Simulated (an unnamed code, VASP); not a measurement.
# Two plane-wave programs on W

```xyz
1
Lattice="-1.5677 1.5677 1.5677 1.5677 -1.5677 1.5677 1.5677 1.5677 -1.5677" Properties=species:S:1:pos:R:3 pbc="T T T"
W     0.0000    0.0000    0.0000
```

Alike in both runs: task single point; functional LDA; k mesh 14 × 14 × 14; no spin polarisation.

|  | VASP | unnamed code |
| --- | --- | --- |
| version | VASP 6.6.1 | unnamed code |
| potentials or method | VASP PAW LDA potentials, release 64 (W_sv), cutoff 520 eV | plane waves (420 eV) with PAW, scalar-relativistic |
| occupations | methfessel-paxton of order 1, width 0.03 eV | cold, width 0.03 eV |
| valence electrons in the cell | 14 | 14 |

VASP gave:

```
pressure (GPa) : 1.8
```

**Question.** Which values does the unnamed code return?

**Answer.** Pressure (GPa): -0.1.

LDA's correlation is that of Perdew and Zunger in VASP and of Perdew and Wang (1992) in the unnamed code.

Spin-orbit coupling is off throughout.

Cost of the runs:

|  | VASP | unnamed code |
| --- | --- | --- |
| wall time | not given | 0.72 s |
| run on | 1 core | 2 threads |
| processor | AMD EPYC 7R43 (Zen 3) | Arm Neoverse V2 |
| launch command | `mpirun -np 1 vasp_std > vasp.out` | `dft run input.yaml --threads 2 --pin off --max-ram 5120MiB --backend cpu --events-out ev --progress --plain --runs-dir out` |

Each run was timed once on a shared host, so it is rough. A run may also have computed things that aren't shown. The unnamed code was a development build. These times show the scale of the cost.
